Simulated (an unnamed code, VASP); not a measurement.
## TiO in VASP and in the unnamed code

```
Ti O
1.0
     3.05433   -0.05063    0.01186
    -1.57101    2.64985   -0.01394
     0.01267   -0.00987    3.27787
Ti O
1 1
Direct
  0.66200 0.29926 0.96752
  0.94628 0.96835 0.45193
```

Change from the starting cell: kmesh displaced: [6, 6, 4] Gamma-centred.

Alike in both runs: task single point; functional PBEsol; k mesh 6 × 6 × 4; occupations gaussian, width 0.1 eV; no spin polarisation.

|  | VASP | unnamed code |
| --- | --- | --- |
| version | VASP 6.6.1 | unnamed code |
| potentials or method | VASP PAW PBE potentials, release 64 (Ti_sv, O), cutoff 520 eV | scalar-relativistic, plane waves, PAW |
| valence electrons in the cell | 18 | 18 |

```tsv
	VASP	unnamed code	unnamed code less VASP
gap on the k mesh at the Fermi level (eV)	0.15	0.15	+0.002
least direct gap on the mesh (eV)	0.33	0.33	+0.006
rms of the force components (eV/Å)	0.200	0.197	-0.0028
```

VASP's potentials were made for PBE, not for PBEsol. Atom by atom the forces differ by 0.005 eV/Å (rms over components).

The k mesh is coarse, so the values compare programs but aren't converged.

How long it took:

- unnamed code: 3.1 s of wall time on 1 thread of an Intel Xeon Platinum 8259CL (Skylake/Cascade Lake), started by `dft run input.yaml --threads 1 --pin off --max-ram 2560MiB --backend cpu --events-out ev --progress --plain --runs-dir out`.

Each time is that of a single run on a shared host, so it is rough. A time includes anything else that the run computed. The unnamed code was a development build.
